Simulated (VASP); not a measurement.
Input of a VASP 6.6.1 run:

The input INCAR:

```
ALGO = Normal
DIPOL = 0.5 0.5 0.296
EDIFF = 1E-6
ENCUT = 450
GGA = PS
GGA_COMPAT = False
IDIPOL = 3
ISIF = 2
ISMEAR = 1
LASPH = True
LCHARG = True
LDIPOL = True
LELF = True
LREAL = False
LVACPOTAV = True
LVHAR = True
LWAVE = False
NBANDS = 18
NELM = 120
NELMDL = -8
PREC = Accurate
SIGMA = 0.2
```

KPOINTS

```
k-points
0
Gamma
  6 6 1
```

The input POSCAR:

```
TePdSe
1.0
    3.8429870196      0.0000000000      0.0000000000
   -1.9214935098      3.3281243854      0.0000000000
    0.0000000000      0.0000000000     30.3684122128
Pd Se Te
1 1 1
Direct
    0.0000000000      0.0000000000      0.2978295464
    0.3333333333      0.6666666667      0.3402734781
    0.6666666667      0.3333333333      0.2509786902
```

Potentials or basis: VASP PAW PBE potentials, release 64 (Pd, Se, Te).

Launch:

```console
$ cat potpaw_PBE.64/Pd/POTCAR potpaw_PBE.64/Se/POTCAR potpaw_PBE.64/Te/POTCAR > POTCAR
$ mpirun -np 1 vasp_std > vasp.out
```

(1) Estimate the band gap on the k mesh.

(2) Estimate the largest force.

## Answers

(1) 0.43 eV (least direct gap 1.00 eV).

(2) 0.373 eV/Å.

Caveat: the PAW data sets were made with another functional, which shifts forces and pressure a little; spin-orbit coupling is left out, which moves the levels of the heavy elements.

The PBEsol single point behind this (3 atoms in its input) took 81 s (wall time) on one MPI rank of AMD EPYC 7R13 (Zen 3). The host was shared with other jobs, which can slow a run.
